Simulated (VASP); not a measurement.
# ZnS (F-43m) in VASP: further runs

Runs on ZnS. Level: PBE. Tasks: relaxation of cell and atoms, single point.

All numbers are computed with VASP 6.6.1; they aren't measurements. Logs are shortened: lines on timing, memory, paths and dates and some standing lists are left out, and cuts for length are marked.

## 1. The cell of the first run

Symmetry: F-43m, No. 216, cubic system. The conventional cell has a = 5.413 Å, b = 5.413 Å, c = 5.413 Å, α = 90.00°, β = 90.00°, γ = 90.00°. Within 3.1 Å of S (site symmetry -43m) lie 4 Zn at 2.34 Å. Zn (site symmetry -43m) has 4 S at 2.34 Å within 3.1 Å.

## 2. Relaxation of cell and atoms, PBE

Contents of INCAR:

```
SYSTEM = ZnS
PREC = Accurate
ENCUT = 500
EDIFF = 1E-7
ISMEAR = -1
SIGMA = 0.1
LREAL = .False.
LASPH = .True.
NELM = 120
ALGO = Normal
ISIF = 3
LWAVE = .False.
LCHARG = .False.
GGA = PE
IBRION = 2
NSW = 100
EDIFFG = -0.01
GGA_COMPAT = .False.
NELMIN = 4
```

Contents of KPOINTS:

```
regular mesh
0
Gamma
  8 8 8
  0 0 0
```

Contents of POSCAR:

```
ZnS
1.0
    0.0000000000      2.7065460000      2.7065460000
    2.7065460000      0.0000000000      2.7065460000
    2.7065460000      2.7065460000      0.0000000000
S Zn
1 1
Direct
    0.0000000000      0.0000000000      0.0000000000
    0.2500000000      0.2500000000      0.2500000000
```

Potentials or basis: VASP PAW PBE potentials, release 64 (S, Zn).

The run is started by

```sh
$ cat potpaw_PBE.64/S/POTCAR potpaw_PBE.64/Zn/POTCAR > POTCAR
$ mpirun -np 1 vasp_std > vasp.out
```

OUTCAR:

```text
SYSTEM = ZnS
   PREC = Accurate
   ENCUT = 500
   EDIFF = 1E-7
   ISMEAR = -1
   LREAL = .False.
   LASPH = .True.
   NELM = 120
   ISIF = 3
   GGA = PE
   IBRION = 2
   NSW = 100
   EDIFFG = -0.01
   NELMIN = 4

 ion  position               nearest neighbor table
   1  0.000  0.000  0.000-   2 2.34   2 2.34   2 2.34   2 2.34
   2  0.250  0.250  0.250-   1 2.34   1 2.34   1 2.34   1 2.34

  LATTYP: Found a face centered cubic cell.
 ALAT       =     5.4130920000

  Lattice vectors:

 A1 = (   0.0000000000,   2.7065460000,   2.7065460000)
 A2 = (   2.7065460000,   0.0000000000,   2.7065460000)
 A3 = (   2.7065460000,   2.7065460000,   0.0000000000)

Analysis of symmetry for initial positions (statically):
=====================================================================
 Subroutine PRICEL returns:
 Original cell was already a primitive cell.

 Routine SETGRP: Setting up the symmetry group for a
 face centered cubic supercell.

 Subroutine GETGRP returns: Found 24 space group operations
 (whereof 24 operations were pure point group operations)
 out of a pool of 48 trial point group operations.

The static configuration has the point symmetry T_d .

Analysis of symmetry for dynamics (positions and initial velocities):
=====================================================================
 Subroutine PRICEL returns:
 Original cell was already a primitive cell.

 Routine SETGRP: Setting up the symmetry group for a
 face centered cubic supercell.

 Subroutine GETGRP returns: Found 24 space group operations
 (whereof 24 operations were pure point group operations)
 out of a pool of 48 trial point group operations.

The dynamic configuration has the point symmetry T_d .

 Subroutine INISYM returns: Found 24 space group operations
 (whereof 24 operations are pure point group operations),
 and found     1 'primitive' translations

----------------------------------------------------------------------------------------

                                     Primitive cell

  volume of cell :      39.6530

  direct lattice vectors                    reciprocal lattice vectors
     0.000000000  2.706546000  2.706546000    -0.184737300  0.184737300  0.184737300
     2.706546000  0.000000000  2.706546000     0.184737300 -0.184737300  0.184737300
     2.706546000  2.706546000  0.000000000     0.184737300  0.184737300 -0.184737300

  length of vectors
     3.827634060  3.827634060  3.827634060     0.319974389  0.319974389  0.319974389

  position of ions in fractional coordinates (direct lattice)
     0.000000000  0.000000000  0.000000000
     0.250000000  0.250000000  0.250000000

  ion indices of the primitive-cell ions
   primitive index   ion index
                 1           1
                 2           2

----------------------------------------------------------------------------------------

 KPOINTS: regular mesh

Automatic generation of k-mesh.
 Grid dimensions read from file:
 generate k-points for:    8    8    8

 Generating k-lattice:

  Cartesian coordinates                     Fractional coordinates (reciprocal lattice)
    -0.023092162  0.023092162  0.023092162     0.125000000  0.000000000  0.000000000
     0.023092162 -0.023092162  0.023092162     0.000000000  0.125000000  0.000000000
     0.023092162  0.023092162 -0.023092162     0.000000000  0.000000000  0.125000000

  Length of vectors
     0.039996799  0.039996799  0.039996799

  Shift w.r.t. Gamma in fractional coordinates (k-lattice)
     0.000000000  0.000000000  0.000000000

 Subroutine IBZKPT returns following result:
 ===========================================

 Found     29 irreducible k-points:

 Following reciprocal coordinates:
            Coordinates               Weight
  0.000000  0.000000  0.000000      1.000000
  0.125000  0.000000  0.000000      8.000000
  0.250000  0.000000  0.000000      8.000000
  0.375000  0.000000  0.000000      8.000000
  0.500000  0.000000  0.000000      4.000000
  0.125000  0.125000  0.000000      6.000000
[... 16 lines left out ...]
  0.500000  0.250000  0.125000     48.000000
 -0.375000  0.250000  0.125000     24.000000
 [... further k-points ...]
   k-points           NKPTS =     29   k-points in BZ     NKDIM =     29   number of bands    NBANDS=     13
   number of dos      NEDOS =    301   number of ions     NIONS =      2
   total plane-waves  NPLWV =  21952
   dimension x,y,z NGX =    28 NGY =   28 NGZ =   28
   dimension x,y,z NGXF=    56 NGYF=   56 NGZF=   56
   ions per type =               1   1
   NGX,Y,Z   is equivalent  to a cutoff of  12.16, 12.16, 12.16 a.u.
   NGXF,Y,Z  is equivalent  to a cutoff of  24.32, 24.32, 24.32 a.u.
 SYSTEM =  ZnS
   PREC   = accura    normal or accurate (medium, high low for compatibility)
   ISTART =      0    job   : 0-new  1-cont  2-samecut
   ICHARG =      2    charge: 1-file 2-atom 10-const
   ISPIN  =      1    spin polarized calculation?
   LNONCOLLINEAR =      F non collinear calculations
   LSORBIT =      F    spin-orbit coupling
   LASPH  =      T    aspherical Exc in radial PAW
   ENCUT  =  500.0 eV  36.75 Ry    6.06 a.u.   6.98  6.98  6.98*2*pi/ulx,y,z
   NELM   =    120;   NELMIN=  4; NELMDL= -5     # of ELM steps
   EDIFF  = 0.1E-06   stopping-criterion for ELM
   LREAL  =      F    real-space projection
   EDIFFG = -.1E-01   stopping-criterion for IOM
   NSW    =    100    number of steps for IOM
   IBRION =      2    ionic relax: 0-MD 1-quasi-New 2-CG
   NFREE  =      1    steps in history (QN), initial steepest desc. (CG)
   ISIF   =      3    stress and relaxation
   ISYM   =      2    0-nonsym 1-usesym 2-fastsym
   POTIM  = 0.5000    time-step for ionic-motion
   TEBEG  =    0.0;   TEEND  =   0.0 temperature during run
   PSTRESS=    0.0 pullay stress
   NELECT =      18.0000    total number of electrons
   NUPDOWN=      -1.0000    fix difference up-down
   EMIN   =  10.00;   EMAX   =-10.00  energy-range for DOS
   EFERMI =   0.00;   METHOD = LEGACY
   ISMEAR =    -1;   SIGMA  =   0.10  broadening in eV -4-tet -1-fermi 0-gaus
   EFERMI_NEDOS =   21; number of points for ismear=-14 and -15
   IALGO  =     38    algorithm
   IMIX   =      4    mixing-type and parameters
     AMIX     =   0.40;   BMIX     =  1.00
     AMIX_MAG =   1.60;   BMIX_MAG =  1.00
  volume/ion in A,a.u.               =      19.83       133.80
  Fermi-wavevector in a.u.,A,eV,Ry     =   1.258173  2.377602 21.538002  1.582999
  Thomas-Fermi vector in A             =   2.391795
   LORBIT       =      0    0 simple, 1 ext, 2 COOP (PROOUT), +10 PAW based schemes
   GGA     = PE    functional components
   LHFCALC =     F    Hartree Fock is set to
   AEXX    =    0.0000 exact exchange contribution
   IVDW    =     0    specifies the selected vdW correction
   LEPSILON=     F    determine dielectric tensor
   LRPA    =     F    only Hartree local field effects (RPA)
 conjugate gradient relaxation of ions
 non-spin polarized calculation
  energy-cutoff  :      500.00
  volume of cell :       39.65
 maximum number of plane-waves:      1036
   NGX = 13   NGY = 13   NGZ = 13

--------------------------------------- Ionic step        1  -------------------------------------------

 number of electron      17.9999997 magnetization

 Free energy of the ion-electron system (eV)
  ---------------------------------------------------
  ext. energy  EPLUGINS =         0.00000000
  ---------------------------------------------------
  free energy    TOTEN  =        -6.84882785 eV

  energy without entropy =       -6.84882704  energy(sigma->0) =       -6.84882744

------------------------ aborting loop because EDIFF is reached ----------------------------------------

  FORCE on cell =-STRESS in cart. coord.  units (eV):
  Direction    XX          YY          ZZ          XY          YZ          ZX
  --------------------------------------------------------------------------------------
  -------------------------------------------------------------------------------------
  Total        0.3386084      0.3386084      0.3386084      0.0000000      0.0000000      0.0000000
  in kB       13.6814491     13.6814491     13.6814491      0.0000000      0.0000000      0.0000000
  external PRESSURE =      13.6814491 kB  Pullay stress =       0.0000000 kB
[... 57 lines left out ...]
  energy  without entropy=       -6.8516690776  energy(sigma->0) =       -6.85166975

--------------------------------------- Ionic step        3  -------------------------------------------

 number of electron      17.9999987 magnetization

 Free energy of the ion-electron system (eV)
  ---------------------------------------------------
  ext. energy  EPLUGINS =         0.00000000
  ---------------------------------------------------
  free energy    TOTEN  =        -6.85195243 eV

  energy without entropy =       -6.85195123  energy(sigma->0) =       -6.85195183

 E-fermi :   3.0053     XC(G=0):  -9.5186

 val. band max:        1.8886689880   @ k =   0.0000   0.0000   0.0000
 cond. band min:       3.8996118914   @ k =   0.0000   0.0000   0.0000
 fundamental gap:      2.0109429034
 Fermi energy:         3.0053398389

 k-point     1 :       0.0000    0.0000    0.0000
  band No.  band energies     occupation
      1     -11.0892      2.00000
      2      -4.3589      2.00000
      3      -4.3589      2.00000
      4      -4.3589      2.00000
      5      -3.8884      2.00000
      6      -3.8884      2.00000
      7       1.8887      1.99997
      8       1.8887      1.99997
      9       1.8887      1.99997
     10       3.8996      0.00026
     11       8.3000      0.00000
     12       8.3000      0.00000
     13       8.3000      0.00000
[... 353 lines left out ...]
 k-point    24 :      -0.3750    0.2500    0.1250
  band No.  band energies     occupation
      1     -10.0598      2.00000
      2      -4.2350      2.00000
      3      -4.1828      2.00000
      4      -3.9354      2.00000
      5      -3.8761      2.00000
      6      -3.6308      2.00000
      7      -2.8592      2.00000
      8      -0.3787      2.00000
      9       0.4869      2.00000
     10       6.6789      0.00000
     11       7.8761      0.00000
     12       9.6821      0.00000
     13      10.8817      0.00000

 [... further k-points ...]

------------------------ aborting loop because EDIFF is reached ----------------------------------------

  FORCE on cell =-STRESS in cart. coord.  units (eV):
  Direction    XX          YY          ZZ          XY          YZ          ZX
  --------------------------------------------------------------------------------------
  -------------------------------------------------------------------------------------
  Total        0.0004542      0.0004542      0.0004542      0.0000000     -0.0000000      0.0000000
  in kB        0.0180131      0.0180131      0.0180131      0.0000000     -0.0000000      0.0000000
  external PRESSURE =       0.0180131 kB  Pullay stress =       0.0000000 kB
[... 17 lines left out ...]
  FREE ENERGIE OF THE ION-ELECTRON SYSTEM (eV)
  ---------------------------------------------------
  free  energy   TOTEN  =        -6.8519524290 eV

  energy  without entropy=       -6.8519512314  energy(sigma->0) =       -6.85195183

 reached required accuracy - stopping structural energy minimisation
```

It took 39 s on 1 thread of Intel Xeon (Emerald Rapids), shared host; peak memory 0.16 GiB.

Results:

| Quantity | Value |
| --- | --- |
| Free energy | -6.8520 eV |
| Relaxed volume | 20.20 Å³/atom |
| Relaxed cell | a = 3.852 Å, b = 3.852 Å, c = 3.852 Å, α = 60.00°, β = 60.00°, γ = 60.00° |
| Space group after relaxing (to 0.1 Å) | F-43m (No. 216) |
| Energy gained by relaxing | 1.6 meV/atom |
| Ionic steps | 3 |
| Pressure after relaxing | 0.0 GPa |
| Band gap on the k mesh | 2.01 eV |

The path:
| step | energy change (eV) | largest force (eV/Å) | pressure (GPa) | volume (Å³) |
| --- | --- | --- | --- | --- |
| 1 | 0.0000 | 0.0000 | 1.37 | 39.65 |
| 2 | -0.0028 | 0.0000 | -0.38 | 40.63 |
| 3 | -0.0031 | 0.0000 | 0.00 | 40.40 |

Final structure:
```
S Zn
1.0
     0.00000    2.72346    2.72346
     2.72346    0.00000    2.72346
     2.72346    2.72346    0.00000
S Zn
1 1
Direct
  0.00000 0.00000 0.00000
  0.25000 0.25000 0.25000
```

## 3. Single point, PBE

This run uses another cell than the first one, of 20.16 Å³/atom.

Contents of INCAR:

```
ALGO = Normal ; EDIFF = 1E-6
ENCUT = 500 ; GGA = PE
GGA_COMPAT = False ; ISIF = 2
ISMEAR = -1 ; LASPH = True
LCHARG = False ; LREAL = False
LWAVE = False ; NBANDS = 16
NELM = 120 ; PREC = Accurate
SIGMA = 0.1
```

Contents of KPOINTS:

```
k-points
0
Gamma
  8 8 8
```

Contents of POSCAR:

```
ZnS
1.0
    0.0000000000      2.7216188653      2.7216188653
    2.7216188653      0.0000000000      2.7216188653
    2.7216188653      2.7216188653      0.0000000000
S Zn
1 1
Direct
    0.0000000000      0.0000000000      0.0000000000
    0.2500000000      0.2500000000      0.2500000000
```

Potentials or basis: VASP PAW PBE potentials, release 64 (S, Zn).

The run is started by

```sh
$ cat potpaw_PBE.64/S/POTCAR potpaw_PBE.64/Zn/POTCAR > POTCAR
$ mpirun -np 1 vasp_std > vasp.out
```

Wall time 19 s (1 thread of Intel Xeon 8481C, shared host); peak memory 0.16 GiB.

It converged, with:

| Item | Value |
| --- | --- |
| Free energy | -6.8521 eV |
| Pressure | 0.2 GPa |
| Band gap on the k mesh | 2.02 eV |

Levels at points of the mesh, in eV from the valence-band top:
```tsv
k point	band 7	band 8	band 9	band 10	band 11	band 12
(0.00, 0.00, 0.00)	0.00	0.00	0.00	2.02	6.41	6.41
(0.50, 0.00, 0.00)	-5.15	-0.83	-0.83	3.27	6.94	6.94
(0.50, 0.50, 0.00)	-4.47	-2.14	-2.14	3.45	4.07	10.83
```
